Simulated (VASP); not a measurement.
# GaSi16 (a cell with a defect) in VASP: notebook

GaSi16 (a cell with a defect) is run at these levels: PBEsol; tasks: single point.

Everything below comes from runs of VASP 6.6.1. Logs are shortened: lines on timing, memory, paths and dates and some standing lists are left out, and cuts for length are marked.

## Step 1: The cell of the first run

The cell holds a defect, 17 atoms: a = 7.679 Å, b = 7.679 Å, c = 7.679 Å, α = 60.00°, β = 60.00°, γ = 60.00°.

## Step 2: Single point, PBEsol, collinear spin

INCAR reads:

```
PREC = Accurate ; ENCUT = 400
EDIFF = 1E-6 ; ISMEAR = -1
SIGMA = 0.05 ; LREAL = False
LASPH = True ; NELM = 200
ALGO = Normal ; ISIF = 2
LWAVE = False ; LCHARG = False
ISPIN = 2 ; MAGMOM = 0 0 0 0 0 0 0 0 0 0 0 0 0 0 0 0 1
LORBIT = 11 ; GGA = PS
NBANDS = 56 ; GGA_COMPAT = False
```

KPOINTS reads:

```
regular mesh
0
Gamma
  2 2 2
```

POSCAR reads:

```
GaSi16
1.0
    0.0000000000      5.4300000000      5.4300000000
    5.4300000000      0.0000000000      5.4300000000
    5.4300000000      5.4300000000      0.0000000000
Si Ga
16 1
Direct
    0.0160681400     -0.0189594843      0.0142081031
    0.1265653775      0.1323296501      0.1205801105
   -0.0038581952      0.0024401473      0.4929373849
    0.0932596685      0.1555801105      0.6159300184
   -0.0032412523      0.5255616943      0.0132412523
    0.1044106814      0.6174125230      0.1636924494
   -0.0005064457      0.5119244936      0.5177255985
    0.1396132597      0.6274585635      0.6144567219
    0.5135819521     -0.0228453039      0.0131583794
    0.6532136280      0.1295303867      0.0810220994
    0.5109760589      0.0115653775      0.4502762431
    0.6323756906      0.1097974217      0.6100736648
    0.4841896869      0.5231399632      0.0177808471
    0.6438213628      0.6022375691      0.1332688766
    0.5216758748      0.5115285451      0.5009944751
    0.6247513812      0.6479005525      0.6282872928
    0.2456906077      0.2637937385      0.7537384899
```

Potentials or basis: VASP PAW PBE potentials, release 64 (Si, Ga_d).

Command:

```bash
> cat potpaw_PBE.64/Si/POTCAR potpaw_PBE.64/Ga_d/POTCAR > POTCAR
> mpirun -np 1 vasp_std > vasp.out
```

OUTCAR:

```text
PREC = Accurate
   ENCUT = 400
   EDIFF = 1E-6
   ISMEAR = -1
   LREAL = False
   LASPH = True
   NELM = 200
   ISIF = 2
   ISPIN = 2
   LORBIT = 11
   GGA = PS

 ion  position               nearest neighbor table
   1  0.016  0.981  0.014-   6 2.29  10 2.30   2 2.32   4 2.53  17 2.79
   2  0.127  0.132  0.121-  17 2.30   1 2.32   3 2.34   9 2.43   5 2.47
   3  0.996  0.002  0.493-  12 2.28   2 2.34   4 2.35   8 2.35
   4  0.093  0.156  0.616-   7 2.25   3 2.35  17 2.50   1 2.53  11 2.63
   5  0.997  0.526  0.013-   6 2.21  14 2.23   2 2.47   8 2.51  17 2.83
   6  0.104  0.617  0.164-   5 2.21   7 2.23   1 2.29  13 2.39
   7  0.999  0.512  0.518-   8 2.22   6 2.23   4 2.25  16 2.35  17 2.62
   8  0.140  0.627  0.614-   7 2.22  17 2.28   3 2.35  15 2.40   5 2.51
   9  0.514  0.977  0.013-  10 2.28  14 2.35   2 2.43  12 2.53  17 2.87
  10  0.653  0.130  0.081-   9 2.28   1 2.30  11 2.32  13 2.51
  11  0.511  0.012  0.450-  16 2.32  10 2.32  12 2.39   4 2.63  17 3.03
  12  0.632  0.110  0.610-   3 2.28  11 2.39  17 2.44   9 2.53  15 2.54
  13  0.484  0.523  0.018-  14 2.24   6 2.39  16 2.44  10 2.51
  14  0.644  0.602  0.133-   5 2.23  13 2.24  15 2.32   9 2.35
  15  0.522  0.512  0.501-  16 2.30  14 2.32   8 2.40  12 2.54  17 2.85
  16  0.625  0.648  0.628-  15 2.30  11 2.32   7 2.35  13 2.44
  17  0.246  0.264  0.754-   8 2.28   2 2.30  12 2.44   4 2.50   7 2.62   1 2.79   5 2.83  15 2.85
                             9 2.87  11 3.03

  LATTYP: Found a face centered cubic cell.
 ALAT       =    10.8600000000

  Lattice vectors:

 A1 = (   0.0000000000,   5.4300000000,   5.4300000000)
 A2 = (   5.4300000000,   0.0000000000,   5.4300000000)
 A3 = (   5.4300000000,   5.4300000000,   0.0000000000)

Analysis of symmetry for initial positions (statically):
=====================================================================
 Subroutine PRICEL returns:
 Original cell was already a primitive cell.

 Routine SETGRP: Setting up the symmetry group for a
 face centered cubic supercell.

 Subroutine GETGRP returns: Found  1 space group operations
 (whereof  1 operations were pure point group operations)
 out of a pool of 48 trial point group operations.

The static configuration has the point symmetry C_1 .

Analysis of symmetry for dynamics (positions and initial velocities):
=====================================================================
 Subroutine PRICEL returns:
 Original cell was already a primitive cell.

 Routine SETGRP: Setting up the symmetry group for a
 face centered cubic supercell.

 Subroutine GETGRP returns: Found  1 space group operations
 (whereof  1 operations were pure point group operations)
 out of a pool of 48 trial point group operations.

The dynamic configuration has the point symmetry C_1 .

Analysis of structural, dynamic, and magnetic symmetry:
=====================================================================
 Subroutine PRICEL returns:
 Original cell was already a primitive cell.

 Routine SETGRP: Setting up the symmetry group for a
 face centered cubic supercell.

 Subroutine GETGRP returns: Found  1 space group operations
 (whereof  1 operations were pure point group operations)
 out of a pool of 48 trial point group operations.

The overall configuration has the point symmetry C_1 .

 Subroutine INISYM returns: Found  1 space group operations
 (whereof  1 operations are pure point group operations),
 and found     1 'primitive' translations

----------------------------------------------------------------------------------------

                                     Primitive cell

  volume of cell :     320.2060

  direct lattice vectors                    reciprocal lattice vectors
     0.000000000  5.430000000  5.430000000    -0.092081031  0.092081031  0.092081031
     5.430000000  0.000000000  5.430000000     0.092081031 -0.092081031  0.092081031
     5.430000000  5.430000000  0.000000000     0.092081031  0.092081031 -0.092081031

  length of vectors
     7.679179644  7.679179644  7.679179644     0.159489025  0.159489025  0.159489025

  position of ions in fractional coordinates (direct lattice)
     0.016068140  0.981040516  0.014208103
     0.126565378  0.132329650  0.120580111
     0.996141805  0.002440147  0.492937385
     0.093259668  0.155580110  0.615930018
[... 75 lines left out ...]
   ions per type =              16   1
   NGX,Y,Z   is equivalent  to a cutoff of  10.82, 10.82, 10.82 a.u.
   NGXF,Y,Z  is equivalent  to a cutoff of  21.65, 21.65, 21.65 a.u.
 SYSTEM =  unknown system
   PREC   = accura    normal or accurate (medium, high low for compatibility)
   ISTART =      0    job   : 0-new  1-cont  2-samecut
   ICHARG =      2    charge: 1-file 2-atom 10-const
   ISPIN  =      2    spin polarized calculation?
   LNONCOLLINEAR =      F non collinear calculations
   LSORBIT =      F    spin-orbit coupling
   LASPH  =      T    aspherical Exc in radial PAW
   ENCUT  =  400.0 eV  29.40 Ry    5.42 a.u.  12.52 12.52 12.52*2*pi/ulx,y,z
   NELM   =    200;   NELMIN=  2; NELMDL= -5     # of ELM steps
   EDIFF  = 0.1E-05   stopping-criterion for ELM
   LREAL  =      F    real-space projection
   EDIFFG = 0.1E-04   stopping-criterion for IOM
   NSW    =      0    number of steps for IOM
   IBRION =     -1    ionic relax: 0-MD 1-quasi-New 2-CG
   NFREE  =      0    steps in history (QN), initial steepest desc. (CG)
   ISIF   =      2    stress and relaxation
   ISYM   =      2    0-nonsym 1-usesym 2-fastsym
   POTIM  = 0.5000    time-step for ionic-motion
   TEBEG  =    0.0;   TEEND  =   0.0 temperature during run
   PSTRESS=    0.0 pullay stress
   NELECT =      77.0000    total number of electrons
   NUPDOWN=      -1.0000    fix difference up-down
   EMIN   =  10.00;   EMAX   =-10.00  energy-range for DOS
   EFERMI =   0.00;   METHOD = LEGACY
   ISMEAR =    -1;   SIGMA  =   0.05  broadening in eV -4-tet -1-fermi 0-gaus
   EFERMI_NEDOS =   21; number of points for ismear=-14 and -15
   IALGO  =     38    algorithm
   IMIX   =      4    mixing-type and parameters
     AMIX     =   0.40;   BMIX     =  1.00
     AMIX_MAG =   1.60;   BMIX_MAG =  1.00
  volume/ion in A,a.u.               =      18.84       127.11
  Fermi-wavevector in a.u.,A,eV,Ry     =   1.018033  1.923804 14.100962  1.036391
  Thomas-Fermi vector in A             =   2.151468
   LORBIT       =     11    0 simple, 1 ext, 2 COOP (PROOUT), +10 PAW based schemes
   GGA     = PS    functional components
   LHFCALC =     F    Hartree Fock is set to
   AEXX    =    0.0000 exact exchange contribution
   IVDW    =     0    specifies the selected vdW correction
   LEPSILON=     F    determine dielectric tensor
   LRPA    =     F    only Hartree local field effects (RPA)
 spin polarized calculation
  energy-cutoff  :      400.00
  volume of cell :      320.21
 maximum number of plane-waves:      5817
   NGX = 25   NGY = 25   NGZ = 25

 number of electron      76.9999994 magnetization       0.0003537

 number of electron      76.9999994 magnetization      -0.0003556

 Free energy of the ion-electron system (eV)
  ---------------------------------------------------
  ext. energy  EPLUGINS =         0.00000000
  ---------------------------------------------------
  free energy    TOTEN  =       -89.97887032 eV

  energy without entropy =      -89.94020996  energy(sigma->0) =      -89.95954014

 E-fermi :   6.6401     XC(G=0):  -9.8766

 val. band max:        6.6349469890   @ k =   0.0000   0.0000   0.0000
 cond. band min:       6.6683632913   @ k =   0.5000   0.0000   0.0000
 fundamental gap:      0.0334163023
 Fermi energy:         6.6401177503

 spin component 1

 k-point     1 :       0.0000    0.0000    0.0000
  band No.  band energies     occupation
      1      -8.6845      1.00000
      2      -8.6659      1.00000
      3      -8.6319      1.00000
      4      -8.6182      1.00000
      5      -8.5870      1.00000
      6      -6.2501      1.00000
[... 413 lines left out ...]
     49      10.1575      0.00000
     50      10.2964      0.00000
 Fermi energy:         6.6401177503

 spin component 2

 k-point     1 :       0.0000    0.0000    0.0000
  band No.  band energies     occupation
      1      -8.6842      1.00000
      2      -8.6656      1.00000
      3      -8.6315      1.00000
      4      -8.6179      1.00000
      5      -8.5867      1.00000
      6      -6.2502      1.00000
[... 413 lines left out ...]
     49      10.1575      0.00000
     50      10.2963      0.00000
 [bands above 50 left out]

------------------------ aborting loop because EDIFF is reached ----------------------------------------

  FORCE on cell =-STRESS in cart. coord.  units (eV):
  Direction    XX          YY          ZZ          XY          YZ          ZX
  --------------------------------------------------------------------------------------
  -------------------------------------------------------------------------------------
  Total        9.0303107     10.9134936     10.9011530      2.8851845      2.7919775      3.9371546
  in kB       45.1839080     54.6065697     54.5448227     14.4362596     13.9698909     19.6998792
  external PRESSURE =      51.4451001 kB  Pullay stress =       0.0000000 kB

 VOLUME and BASIS-vectors are now :
 -----------------------------------------------------------------------------
  energy-cutoff  :      400.00
  volume of cell :      320.21
      direct lattice vectors                 reciprocal lattice vectors
     0.000000000  5.430000000  5.430000000    -0.092081031  0.092081031  0.092081031
     5.430000000  0.000000000  5.430000000     0.092081031 -0.092081031  0.092081031
     5.430000000  5.430000000  0.000000000     0.092081031  0.092081031 -0.092081031

 POSITION                                       TOTAL-FORCE (eV/Angst)
 -----------------------------------------------------------------------------------
      5.40420      0.16440      5.41430        -0.246832     -1.190137      0.487953
      1.37330      1.34200      1.40580         1.048700      1.279598     -0.226022
      2.68990      8.08570      5.42230        -0.075942      0.261500      0.286900
      4.18930      3.85090      1.35120        -1.708668      1.627573     -0.774358
      2.92570      5.48430      8.26620        -2.112117     -0.506133     -0.245506
      4.24140      1.45580      3.91950        -0.342962      0.498456      1.573296
[... 9 lines left out ...]
      6.92970      6.80400      6.91050         0.502620      0.370324     -0.298031
      5.52520      5.42690      2.76650        -1.345671      0.652504     -0.159013
 -----------------------------------------------------------------------------------
    total drift:                               -0.000896     -0.000335     -0.000156

  FREE ENERGIE OF THE ION-ELECTRON SYSTEM (eV)
  ---------------------------------------------------
  free  energy   TOTEN  =       -89.9788703224 eV

  energy  without entropy=      -89.9402099579  energy(sigma->0) =      -89.95954014

 total charge

# of ion       s       p       d       tot
------------------------------------------
    1        0.758   0.925   0.000   1.683
    2        0.752   0.953   0.000   1.705
    3        0.770   0.934   0.000   1.705
    4        0.763   0.901   0.000   1.664
    5        0.766   0.934   0.000   1.700
    6        0.755   0.993   0.000   1.748
[... 9 lines left out ...]
   16        0.748   0.934   0.000   1.681
   17        1.085   0.787  10.057  11.930
--------------------------------------------------
tot         13.174  15.790  10.057  39.022

 magnetization (x)

# of ion       s       p       d       tot
------------------------------------------
    1        0.000   0.000   0.000   0.000
    2        0.000   0.000   0.000   0.000
    3       -0.000   0.000   0.000  -0.000
    4        0.000   0.000   0.000   0.000
    5        0.000   0.000   0.000   0.000
    6       -0.000  -0.000   0.000  -0.000
[... 9 lines left out ...]
   16       -0.000  -0.000   0.000  -0.000
   17        0.000  -0.000   0.000   0.000
--------------------------------------------------
tot         -0.000  -0.000   0.000  -0.000
```

Run time: 3.8 min. Hardware: 1 thread of Oxide Virtual Turin-like, shared host; peak memory 0.46 GiB.

What came out:

```
Free energy                                           : -89.9789 eV
Pressure                                              : 5.1 GPa
Largest force                                         : 3.010 eV/Å
Net moment                                            : 0.00 μB per cell
Valence electrons inside the program's atomic spheres : Si 1.68, 1.71, 1.66, 1.70, 1.75, 1.76, 1.72, 1.65, 1.69, 1.67, 1.74 (each value once); Ga 11.93
```

Forces on the atoms (eV/Å):
```
Si  -0.247 -1.190  0.488
Si   1.049  1.280 -0.226
Si  -0.076  0.262  0.287
Si  -1.709  1.628 -0.774
Si  -2.112 -0.506 -0.246
Si  -0.343  0.498  1.573
Si   0.670 -1.317 -1.097
Si   2.242  0.236  1.995
Si  -0.607 -0.934  0.097
Si   1.208 -0.284  0.339
Si   1.276 -0.286 -0.511
Si   0.741  0.091  0.095
Si  -1.872 -0.571 -0.752
Si   1.419 -0.179  0.139
Si  -0.797  0.250 -0.950
Si   0.503  0.370 -0.298
Ga  -1.346  0.653 -0.159
```

Levels at points of the mesh, in eV from the Fermi level:
Spin up:
| k point | band 36 | band 37 | band 38 | band 39 | band 40 | band 41 |
| --- | --- | --- | --- | --- | --- | --- |
| (0.00, 0.00, 0.00) | -0.78 | -0.40 | -0.38 | -0.15 | -0.01 | 0.06 |
| (0.50, 0.00, 0.00) | -1.20 | -1.08 | -0.88 | 0.03 | 0.48 | 0.66 |
| (0.00, 0.50, 0.00) | -1.11 | -0.96 | -0.72 | -0.09 | 0.54 | 0.83 |
| (0.00, 0.00, 0.50) | -1.06 | -0.97 | -0.89 | -0.18 | 0.60 | 0.66 |
| (0.50, 0.50, 0.50) | -1.08 | -1.01 | -0.89 | 0.14 | 0.69 | 0.77 |
| (0.50, 0.50, 0.00) | -1.71 | -1.56 | -0.43 | 0.29 | 1.03 | 1.17 |
| (0.00, 0.50, 0.50) | -1.70 | -1.54 | -0.43 | 0.27 | 1.01 | 1.24 |
| (0.50, 0.00, 0.50) | -1.68 | -1.40 | -0.45 | 0.23 | 1.09 | 1.19 |
Spin down:
```tsv
k point	band 34	band 35	band 36	band 37	band 38	band 39	band 40	band 41	band 42	band 43
(0.00, 0.00, 0.00)	-1.41	-1.35	-0.78	-0.40	-0.38	-0.15	-0.01	0.06	0.19	0.29
(0.50, 0.00, 0.00)	-1.62	-1.28	-1.20	-1.08	-0.88	0.03	0.48	0.66	0.94	1.16
(0.00, 0.50, 0.00)	-1.73	-1.27	-1.11	-0.96	-0.72	-0.09	0.54	0.83	0.88	0.95
(0.00, 0.00, 0.50)	-1.62	-1.22	-1.06	-0.97	-0.89	-0.18	0.60	0.66	0.82	1.05
(0.50, 0.50, 0.50)	-1.28	-1.21	-1.08	-1.01	-0.89	0.14	0.69	0.77	1.03	1.15
(0.50, 0.50, 0.00)	-1.88	-1.74	-1.71	-1.56	-0.43	0.29	1.03	1.17	1.35	1.42
(0.00, 0.50, 0.50)	-1.98	-1.80	-1.70	-1.54	-0.43	0.27	1.01	1.24	1.27	1.56
(0.50, 0.00, 0.50)	-1.87	-1.80	-1.68	-1.40	-0.45	0.23	1.09	1.18	1.26	1.42
```

Caveat: the k points lie up to 0.50 Å⁻¹ apart; the atoms stand as in a frame of molecular dynamics; the PAW data sets were made with another functional, which shifts forces and pressure a little.

## Step 3: Single point, PBEsol, collinear spin

INCAR reads:

```
  PREC = Accurate
  ENCUT = 400
  EDIFF = 1E-6
  ISMEAR = -1
  SIGMA = 0.05
  LREAL = False
  LASPH = True
  NELM = 200
  ALGO = Normal
  ISIF = 2
  LWAVE = False
  LCHARG = False
  ISPIN = 2
  MAGMOM = 0 0 0 0 0 0 0 0 0 0 0 0 0 0 0 0 1
  LORBIT = 11
  GGA = PS
  NBANDS = 56
  GGA_COMPAT = False
```

KPOINTS is that of step 2.

POSCAR reads:

```
GaSi16
1.0
    0.0000000000      5.4300000000      5.4300000000
    5.4300000000      0.0000000000      5.4300000000
    5.4300000000      5.4300000000      0.0000000000
Si Ga
16 1
Direct
    0.0242725599     -0.0161141805     -0.0027624309
    0.1221086556      0.1248158379      0.1306906077
   -0.0061786372      0.0110589319      0.4865837937
    0.0976335175      0.1211141805      0.6254235727
    0.0028913444      0.4949539595      0.0099447514
    0.0982688766      0.6181031308      0.1474401473
   -0.0090976059      0.5053222836      0.5149723757
    0.1296777164      0.6479834254      0.6154419890
    0.5288674033     -0.0221086556      0.0201749540
    0.6543370166      0.1349447514      0.0954604052
    0.4805524862      0.0236832413      0.4792449355
    0.6302762431      0.1143093923      0.6173112339
    0.4698434622      0.5334898711      0.0014640884
    0.6420073665      0.5996869245      0.1289502762
    0.5206537753      0.4868784530      0.5131399632
    0.6151473297      0.6448526703      0.6312246777
    0.2641068140      0.2669429098      0.7535911602
```

Potentials or basis: VASP PAW PBE potentials, release 64 (Si, Ga_d).

Command:

```bash
> cat potpaw_PBE.64/Si/POTCAR potpaw_PBE.64/Ga_d/POTCAR > POTCAR
> mpirun -np 1 vasp_std > vasp.out
```

Run time: 5.1 min. Hardware: 1 thread of Oxide Virtual Turin-like, shared host; peak memory 0.46 GiB.

Results (log left out):

```yaml
Free_energy: -90.6112 eV
Pressure: 4.3 GPa
Largest_force: 1.801 eV/Å
Net_moment: 0.00 μB per cell
Valence_electrons_inside_the_program's_atomic_spheres: Si 1.69, 1.72, 1.77, 1.71, 1.67, 1.68, 1.64, 1.65, 1.70 (each value once); Ga 11.89
```

Forces on the atoms (eV/Å):
```
Si   0.324 -0.520 -0.344
Si  -0.782  1.024  0.350
Si  -0.042 -0.092 -0.768
Si   0.708  0.852  1.420
Si  -0.589 -0.934  0.255
Si   0.248  0.708  0.936
Si   0.219  0.178 -0.427
Si   0.042  0.209 -0.076
Si  -0.613 -1.318 -0.578
Si   1.608 -0.229  0.178
Si  -0.601  0.077  0.138
Si  -0.281  1.091 -0.214
Si  -1.148  1.003 -0.501
Si   1.259 -0.397 -0.435
Si  -0.094 -0.857  0.671
Si   0.147 -0.282  0.164
Ga  -0.407 -0.514 -0.767
```

Stress tensor (GPa, compression positive):
```
4.97 0.50 0.65
0.50 3.57 0.77
0.65 0.77 4.47
```

Levels at points of the mesh, in eV from the Fermi level:
Spin up:
```
           k point  band 35  band 36  band 37  band 38  band 39  band 40  band 41  band 42
(0.00, 0.00, 0.00)    -1.45    -0.95    -0.57    -0.40    -0.27    -0.21    -0.03     0.05
(0.50, 0.00, 0.00)    -1.49    -1.21    -1.05    -0.94     0.07     0.35     0.48     0.79
(0.00, 0.50, 0.00)    -1.38    -1.34    -1.03    -0.97     0.05     0.53     0.63     0.85
(0.00, 0.00, 0.50)    -1.40    -1.27    -1.08    -0.96    -0.02     0.48     0.55     0.65
(0.50, 0.50, 0.50)    -1.32    -1.14    -1.11    -1.01     0.32     0.61     0.72     0.77
(0.50, 0.50, 0.00)    -1.76    -1.69    -1.61    -0.60     0.26     1.03     1.17     1.29
(0.00, 0.50, 0.50)    -1.80    -1.66    -1.61    -0.62     0.28     1.04     1.18     1.33
(0.50, 0.00, 0.50)    -1.93    -1.72    -1.65    -0.62     0.21     1.12     1.17     1.25
```
Spin down:
```csv
k point,band 36,band 37,band 38,band 39,band 40,band 41
"(0.00, 0.00, 0.00)",-0.95,-0.57,-0.40,-0.27,-0.21,-0.03
"(0.50, 0.00, 0.00)",-1.21,-1.05,-0.94,0.07,0.35,0.48
"(0.00, 0.50, 0.00)",-1.34,-1.03,-0.97,0.05,0.53,0.63
"(0.00, 0.00, 0.50)",-1.27,-1.08,-0.96,-0.02,0.48,0.55
"(0.50, 0.50, 0.50)",-1.14,-1.11,-1.01,0.32,0.61,0.72
"(0.50, 0.50, 0.00)",-1.69,-1.61,-0.60,0.26,1.03,1.17
"(0.00, 0.50, 0.50)",-1.66,-1.61,-0.62,0.28,1.04,1.18
"(0.50, 0.00, 0.50)",-1.72,-1.65,-0.62,0.21,1.12,1.17
```

Caveat: the k points lie up to 0.50 Å⁻¹ apart; the atoms stand as in a frame of molecular dynamics; the PAW data sets were made with another functional, which shifts forces and pressure a little.
